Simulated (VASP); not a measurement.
# Al14GaN16 (a cell with a defect) in VASP: single point with r2SCANh

Aim: the single point of Al14GaN16 (a cell with a defect) with r2SCANh.

All numbers are computed with VASP 6.6.1; they aren't measurements. Logs are shortened: lines on timing, memory, paths and dates and some standing lists are left out, and cuts for length are marked.

### Step 1. The cell of the first run

The cell holds a defect, 31 atoms: a = 6.260 Å, b = 6.260 Å, c = 10.035 Å, α = 90.00°, β = 90.00°, γ = 120.00°.

### Step 2. Single point, r2SCANh

File POSCAR:

```
Al14GaN16
1.0
    6.2595139100      0.0000000600      0.0000000000
   -3.1297570100      5.4208980300      0.0000000000
    0.0000000000      0.0000000000     10.0348065900
Ga N Al
1 16 14
Direct
    0.2933923600      0.2846825400      0.3365019200
    0.3418786800      0.1525686200      0.4949703000
    0.1520568900      0.3443573900      0.1833407900
    0.3391901900      0.1556046400      0.9351416300
    0.1670476300      0.3282958400      0.7539261900
    0.3548448900      0.6637606400      0.4172729800
    0.1430494000      0.8120561000      0.1797533000
    0.3427548100      0.6771004900      0.9460770200
    0.1681172200      0.8139902900      0.6900387100
    0.8117747600      0.1510021900      0.4256398500
    0.6561637200      0.3505894600      0.1941817400
    0.8211238800      0.1663992300      0.9490892900
    0.6809700600      0.3351342900      0.6927863400
    0.8444973900      0.6636509700      0.4443153900
    0.6703133200      0.8422158900      0.1862913700
    0.8292351400      0.6694050200      0.9343851600
    0.6686610900      0.8339464800      0.6860169800
    0.3352889200      0.1612006800      0.7303125200
    0.1699136900      0.3286539700      0.9738667800
    0.3298058200      0.6844653000      0.2322116000
    0.1796592500      0.8105048700      0.4943574900
    0.3383618300      0.6626811400      0.7544355700
    0.1660991200      0.8357040500      0.9995055500
    0.8166343800      0.1770357100      0.2425864000
    0.6846523400      0.3260755600      0.5005140300
    0.8334840800      0.1647326200      0.7550628000
    0.6545536300      0.3332881400      1.0059234300
    0.8348616600      0.6728026700      0.2450111800
    0.6737912200      0.8352858000      0.4868549200
    0.8367475700      0.6648978900      0.7443119900
    0.6695009900      0.8377555600      1.0000356800
```

File INCAR.step1:

```
SYSTEM = Al14GaN16
PREC = Accurate
ENCUT = 580
EDIFF = 1E-5
ISMEAR = -1
SIGMA = 0.01
LREAL = Auto
LASPH = .TRUE.
NELM = 120
ALGO = Normal
ISIF = 2
LWAVE = .TRUE.
LCHARG = .FALSE.
GGA = PE
NELECT = 138.0
NBANDS = 88
GGA_COMPAT = .FALSE.
```

File INCAR.step2:

```
SYSTEM = Al14GaN16
PREC = Accurate
ENCUT = 580
EDIFF = 1E-6
ISMEAR = -1
SIGMA = 0.01
LREAL = Auto
LASPH = .TRUE.
NELM = 120
ALGO = Normal
ISIF = 2
LWAVE = .FALSE.
LCHARG = .FALSE.
METAGGA = R2SCAN
LHFCALC = .TRUE.
AEXX = 0.1
LMIXTAU = .TRUE.
PRECFOCK = Fast
ISTART = 1
NELECT = 138.0
NBANDS = 88
GGA_COMPAT = .FALSE.
```

File KPOINTS:

```
Automatic mesh
0
G
  1 1 1
  0 0 0
```

Potentials or basis: VASP PAW PBE potentials, release 64 (Ga_d, N, Al).

Run with:

```console
$ cat potpaw_PBE.64/Ga_d/POTCAR potpaw_PBE.64/N/POTCAR potpaw_PBE.64/Al/POTCAR > POTCAR
$ cp INCAR.step1 INCAR
$ mpirun -np 1 vasp_gam > vasp.out
$ cp INCAR.step2 INCAR
$ mpirun -np 1 vasp_gam > vasp.out
```

OUTCAR:

```text
SYSTEM = Al14GaN16
   PREC = Accurate
   ENCUT = 580
   EDIFF = 1E-6
   ISMEAR = -1
   LREAL = Auto
   LASPH = .TRUE.
   NELM = 120
   ISIF = 2
   METAGGA = R2SCAN
   LHFCALC = .TRUE.
   AEXX = 0.1
   PRECFOCK = Fast
   ISTART = 1
   NELECT = 138.0

 ion  position               nearest neighbor table
   1  0.293  0.285  0.337-   2 1.89   3 1.90  20 2.62  25 2.85  24 2.87  21 3.12
   2  0.342  0.153  0.495-  21 1.86  25 1.86   1 1.89  18 2.36
   3  0.152  0.344  0.183-   1 1.90  20 1.91  24 1.91  19 2.11
   4  0.339  0.156  0.935-  23 1.85  27 1.86  19 1.90  18 2.06
   5  0.167  0.328  0.754-  26 1.81  22 1.81  18 1.83  19 2.21
   6  0.355  0.664  0.417-  29 1.87  20 1.87  21 1.91
   7  0.143  0.812  0.180-  20 1.79  28 1.80  23 1.81
   8  0.343  0.677  0.946-  31 1.85  23 1.90  19 1.91  22 1.92
   9  0.168  0.814  0.690-  22 1.86  30 1.88  18 1.93  21 1.97
  10  0.812  0.151  0.426-  25 1.81  29 1.82  24 1.84
  11  0.656  0.351  0.194-  28 1.82  24 1.88  27 1.89
  12  0.821  0.166  0.949-  31 1.86  27 1.90  19 1.91  26 1.95
  13  0.681  0.335  0.693-  26 1.86  30 1.86  18 1.91  25 1.93
  14  0.844  0.664  0.444-  21 1.89  29 1.90  25 1.92  28 2.00
  15  0.670  0.842  0.186-  31 1.87  28 1.90  20 1.90  24 1.91
  16  0.829  0.669  0.934-  31 1.90  30 1.91  23 1.94  27 1.96
  17  0.669  0.834  0.686-  22 1.92  30 1.92  26 1.92  29 2.00
  18  0.335  0.161  0.730-   5 1.83  13 1.91   9 1.93   4 2.06   2 2.36  25 2.98  19 3.04  21 3.04
[... 13 lines left out ...]
  25  0.685  0.326  0.501-  10 1.81   2 1.86  14 1.92  13 1.93   1 2.85  18 2.98  24 3.00  29 3.04
                            26 3.06  30 3.06  21 3.07  28 3.18  21 3.20  29 3.22
  26  0.833  0.165  0.755-   5 1.81  13 1.86  17 1.92  12 1.95  19 2.85  31 3.03  25 3.06  18 3.12
                            22 3.12  30 3.12  22 3.14  30 3.14  27 3.14  18 3.16  29 3.23
  27  0.655  0.333  0.006-   4 1.86  11 1.89  12 1.90  16 1.96  24 2.94  28 3.02  19 3.04  23 3.09
                            31 3.11  26 3.14  31 3.15  23 3.17  30 3.18  19 3.26  18 3.26
  28  0.835  0.673  0.245-   7 1.80  11 1.82  15 1.90  14 2.00  29 2.99  27 3.02  31 3.04  24 3.05
                            23 3.05  20 3.06  21 3.13  25 3.18  20 3.20  24 3.21
  29  0.674  0.835  0.487-  10 1.82   6 1.87  14 1.90  17 2.00  28 2.99  21 3.02  25 3.04  24 3.08
                            30 3.15  20 3.17  25 3.22  26 3.23  22 3.24  21 3.25
  30  0.837  0.665  0.744-  13 1.86   9 1.88  16 1.91  17 1.92  25 3.06  22 3.11  18 3.12  23 3.12
                            26 3.12  21 3.13  26 3.14  22 3.15  18 3.15  29 3.15  31 3.16  27 3.18
  31  0.670  0.838  0.000-   8 1.85  12 1.86  15 1.87  16 1.90  20 2.97  26 3.03  28 3.04  22 3.05
                            24 3.05  27 3.11  19 3.11  23 3.11  23 3.14  27 3.15  30 3.16  19 3.17

  LATTYP: Found a hexagonal cell.
 ALAT       =     6.2595139100
 C/A-ratio  =     1.6031287308

  Lattice vectors:

 A1 = (   6.2595139100,   0.0000000600,   0.0000000000)
[... 182 lines left out ...]
     AMIX     =   0.40;   BMIX     =  1.00
     AMIX_MAG =   1.60;   BMIX_MAG =  1.00
  volume/ion in A,a.u.               =      10.98        74.12
  Fermi-wavevector in a.u.,A,eV,Ry     =   1.211512  2.289425 19.970092  1.467760
  Thomas-Fermi vector in A             =   2.347025
   LORBIT       =      0    0 simple, 1 ext, 2 COOP (PROOUT), +10 PAW based schemes
   METAGGA = R2SCAN    functional components
   LHFCALC =     T    Hartree Fock is set to
   PRECFOCK=fast      Normal, Fast or Accurate (Low or Medium for compatibility)
   ENCUT4O =  -1.0   cutoff for four orbital integrals eV
   NKREDX  =     1    reduce k-point grid by
   NKREDY  =     1    reduce k-point grid by
   NKREDZ  =     1    reduce k-point grid by
   AEXX    =    0.1000 exact exchange contribution
   HFSCREEN=    0.0000 screening length (either q_TF or 0.3 A-1)
   HFSCREENC=   0.0000 screening length for correlation (either q_TF or 0.3 A-1)
   ENCUTFOCK=  -1.0 apply spherical cutoff to Coloumb kernel
   IVDW    =     0    specifies the selected vdW correction
   LEPSILON=     F    determine dielectric tensor
   LRPA    =     F    only Hartree local field effects (RPA)
 non-spin polarized calculation
  energy-cutoff  :      580.00
  volume of cell :      340.50
 maximum number of plane-waves:      5390
 NGX is ok and might be reduce to    50
  NGX = 28; NGY = 28; NGZ = 42

 number of electron     138.0000001 magnetization

 Free energy of the ion-electron system (eV)
  ---------------------------------------------------
  ext. energy  EPLUGINS =         0.00000000
  ---------------------------------------------------
  free energy    TOTEN  =      -279.86504220 eV

  energy without entropy =     -279.86504220  energy(sigma->0) =     -279.86504220

 E-fermi :   6.2076     XC(G=0): -10.3036

 val. band max:        5.9312696946   @ k =   0.0000   0.0000   0.0000
 cond. band min:       9.5339880562   @ k =   0.0000   0.0000   0.0000
 fundamental gap:      3.6027183617
 Fermi energy:         6.2076022994

 k-point     1 :       0.0000    0.0000    0.0000
  band No.  band energies     occupation
      1     -11.8105      2.00000
      2     -11.1848      2.00000
      3     -10.7904      2.00000
      4     -10.4850      2.00000
      5     -10.4203      2.00000
      6     -10.3413      2.00000
[... 73 lines left out ...]
     80      12.5052      0.00000
     81      12.6203      0.00000
 [bands above 81 left out]

------------------------ aborting loop because EDIFF is reached ----------------------------------------

  FORCE on cell =-STRESS in cart. coord.  units (eV):
  Direction    XX          YY          ZZ          XY          YZ          ZX
  --------------------------------------------------------------------------------------
  -------------------------------------------------------------------------------------
  Total       34.1996449     37.3387017      2.4346423      3.9403750     -3.9423792      7.9071313
  in kB      160.9204816    175.6907672     11.4557858     18.5407491    -18.5501795     37.2056314
  external PRESSURE =     116.0223449 kB  Pullay stress =       0.0000000 kB

 VOLUME and BASIS-vectors are now :
 -----------------------------------------------------------------------------
  energy-cutoff  :      580.00
  volume of cell :      340.50
      direct lattice vectors                 reciprocal lattice vectors
     6.259513910  0.000000060  0.000000000     0.159756813  0.092235641  0.000000000
    -3.129757010  5.420898030  0.000000000    -0.000000002  0.184471279  0.000000000
     0.000000000  0.000000000 10.034806590     0.000000000  0.000000000  0.099653141

 POSITION                                       TOTAL-FORCE (eV/Angst)
 -----------------------------------------------------------------------------------
      0.94551      1.54324      3.37673        -0.120102      0.028063      0.019132
      1.66249      0.82706      4.96693         0.119799      0.033226     -0.399687
     -0.12595      1.86673      1.83979         0.043679      0.035586      0.231386
      1.63616      0.84352      9.38397         0.005589      0.005644      0.106051
      0.01815      1.77966      7.56550        -0.010032      0.014246     -0.077378
      0.14375      3.59818      4.18725        -0.004977      0.112182     -0.063209
[... 23 lines left out ...]
      3.15666      3.60434      7.46903         0.040954     -0.035704      0.014336
      1.56878      4.54139      0.00036        -0.047358      0.027471      0.035388
 -----------------------------------------------------------------------------------
    total drift:                                0.015121      0.010007      0.002683

  FREE ENERGIE OF THE ION-ELECTRON SYSTEM (eV)
  ---------------------------------------------------
  free  energy   TOTEN  =      -279.8650422010 eV

  energy  without entropy=     -279.8650422010  energy(sigma->0) =     -279.86504220
```

OSZICAR.step1:

```text
N       E                     dE             d eps       ncg     rms          rms(c)
DAV:   1     0.163892949039E+04    0.16389E+04   -0.72750E+04   208   0.189E+03
DAV:   2     0.562734657780E+02   -0.15827E+04   -0.14703E+04   216   0.548E+02
DAV:   3    -0.220244381966E+03   -0.27652E+03   -0.26922E+03   208   0.190E+02
DAV:   4    -0.239226131752E+03   -0.18982E+02   -0.18795E+02   216   0.547E+01
DAV:   5    -0.239940725410E+03   -0.71459E+00   -0.71004E+00   216   0.104E+01    0.369E+01
DAV:   6    -0.193092442732E+03    0.46848E+02   -0.19646E+02   240   0.518E+01    0.122E+01
DAV:   7    -0.193211272666E+03   -0.11883E+00   -0.82461E+00   224   0.113E+01    0.862E+00
DAV:   8    -0.193093183161E+03    0.11809E+00   -0.12248E+00   216   0.568E+00    0.149E+00
DAV:   9    -0.193070644023E+03    0.22539E-01   -0.26059E-01   240   0.319E+00    0.933E-01
DAV:  10    -0.193071404684E+03   -0.76066E-03   -0.65338E-02   216   0.950E-01    0.513E-01
DAV:  11    -0.193073630678E+03   -0.22260E-02   -0.95290E-03   232   0.484E-01    0.247E-01
DAV:  12    -0.193074263203E+03   -0.63253E-03   -0.31133E-03   200   0.245E-01    0.704E-02
DAV:  13    -0.193074419724E+03   -0.15652E-03   -0.10828E-03   232   0.122E-01    0.569E-02
DAV:  14    -0.193074429557E+03   -0.98330E-05   -0.91273E-05   192   0.427E-02
   1 F= -.19307443E+03 E0= -.19307443E+03  d E =-.906308E-14
```

It took 12 min on 1 thread of Intel Xeon 8481C, shared host; peak memory 0.59 GiB.

Results:

- Free energy: -279.8650 eV
- Largest force: 0.419 eV/Å

Forces in eV/Å, atoms in the order of the input:
```
Ga  -0.120  0.028  0.019
N    0.120  0.033 -0.400
N    0.044  0.036  0.231
N    0.006  0.006  0.106
N   -0.010  0.014 -0.077
N   -0.005  0.112 -0.063
N    0.027 -0.132 -0.012
N    0.019  0.036 -0.050
N    0.009 -0.025  0.032
N   -0.115 -0.070 -0.042
N    0.149  0.076 -0.047
N   -0.001 -0.065 -0.056
N    0.035  0.003 -0.002
N   -0.041 -0.007 -0.094
N   -0.033 -0.033 -0.078
N   -0.009  0.012  0.022
N    0.014 -0.027  0.082
Al  -0.044  0.034  0.024
Al  -0.031  0.008 -0.087
Al  -0.044 -0.027  0.072
Al  -0.038  0.071  0.079
Al  -0.051 -0.086  0.072
Al   0.028  0.031  0.064
Al   0.004 -0.001  0.086
Al  -0.035 -0.056  0.067
Al   0.066  0.090  0.062
Al  -0.007 -0.054 -0.002
Al   0.074 -0.017 -0.049
Al  -0.002  0.018 -0.009
Al   0.041 -0.036  0.014
Al  -0.047  0.027  0.035
```

Caveat: the k points lie up to 1.16 Å⁻¹ apart, too coarse for converged energies, forces and pressures; the cell carries a net charge on a neutralising background, which shifts energy and pressure; the cell is charged against a uniform background, so pressure and absolute levels hang on convention; the PAW data sets were made with another functional, which shifts forces and pressure a little.
